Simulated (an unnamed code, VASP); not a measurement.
One calculation of KAgF2, two programs

File POSCAR:

```
KAgF2
1.0
    1.8256097584      1.0540162854      5.7317521599
   -1.8256097584      1.0540162854      5.7317521599
    0.0000000000     -2.1080325708      5.7317521599
K Ag F
1 1 2
Direct
    1.0000000000      0.0000000000      0.0000000000
    0.5000000000      0.5000000000      0.5000000000
    0.2438231099      0.2438231099      0.2438231099
    0.7561768901      0.7561768901      0.7561768901
```

The input INCAR.step1:

```
ALGO     = Normal         # electronic algorithm
EDIFF    = 1E-5           # SCF threshold, eV
ENCUT    = 660            # plane-wave cutoff, eV
GGA      = PE             # functional
GGA_COMPAT= F            
ISMEAR   = 0              # smearing method
LASPH    = T              # aspherical terms in the spheres
LCHARG   = F              # write CHGCAR
LREAL    = F              # projectors in reciprocal space
LWAVE    = T              # write WAVECAR
NBANDS   = 25             # bands
NELM     = 120            # most SCF steps
PREC     = Accurate       # precision mode
SIGMA    = 0.01           # smearing width, eV
```

Contents of INCAR.step2:

```
ALGO     = Normal         # electronic algorithm
EDIFF    = 1E-6           # SCF threshold, eV
ENCUT    = 660            # plane-wave cutoff, eV
GGA_COMPAT= F            
ISIF     = 2              # what is computed and relaxed
ISMEAR   = 0              # smearing method
ISTART   = 1            
LASPH    = T              # aspherical terms in the spheres
LCHARG   = F              # write CHGCAR
LMIXTAU  = T            
LREAL    = F              # projectors in reciprocal space
LWAVE    = F              # write WAVECAR
METAGGA  = R2SCAN         # meta-GGA
NBANDS   = 25             # bands
NELM     = 120            # most SCF steps
PREC     = Accurate       # precision mode
SIGMA    = 0.01           # smearing width, eV
```

KPOINTS

```
k-points
0
Gamma
  6 6 6
```

Input for the unnamed code:

```yaml
crystal:
  lattice:
    - [1.8256097584, 1.0540162854, 5.7317521599]
    - [-1.8256097584, 1.0540162854, 5.7317521599]
    - [0.0, -2.1080325708, 5.7317521599]
  atoms:
    - { symbol: K, position: [1.0, 0.0, 0.0] }
    - { symbol: Ag, position: [0.5, 0.5, 0.5] }
    - { symbol: F, position: [0.2438231099, 0.2438231099, 0.2438231099] }
    - { symbol: F, position: [0.7561768901, 0.7561768901, 0.7561768901] }
kpoints:
  mp_grid: { grid: [6, 6, 6] }
hamiltonian:
  xc: r2scan
scf:
  occupations: { method: fixed }
  n_extra_bands: 5
output:
  forces: true
  stress: true
  eigenvalues: true
```

Alike in both runs: task single point; functional r2SCAN; k mesh 6 × 6 × 6; no spin polarisation.

```csv
,VASP,unnamed code
version,VASP 6.6.1,unnamed code
potentials or method,"VASP PAW PBE potentials, release 64 (K_sv, Ag, F)","plane waves, PAW"
plane-wave cutoff (eV),660,500
occupations,"gaussian, width 0.01 eV",fixed
valence electrons in the cell,34,42
```

```tsv
	VASP	unnamed code	unnamed code less VASP
gap on the k mesh at the Fermi level (eV)	2.17	2.24	+0.066
pressure (GPa)	0.0	0.0	+0.08
```

VASP's potentials were made for PBE, not for r2SCAN. VASP's potentials hold 34 valence electrons a cell and the unnamed code's 42, so a difference there can come from the potentials and not from the codes.

Cost of the runs:

- unnamed code: 3.8 s of wall time on 2 threads of an Arm Neoverse V2, started by `dft run input.yaml --threads 2 --pin off --max-ram 2764MiB --backend cpu --events-out ev --progress --plain --runs-dir out`.

Each time is that of a single run on a host shared with other jobs, which can slow it. A time includes anything else that the run computed. The unnamed code was a development build. These times show the scale of the cost.
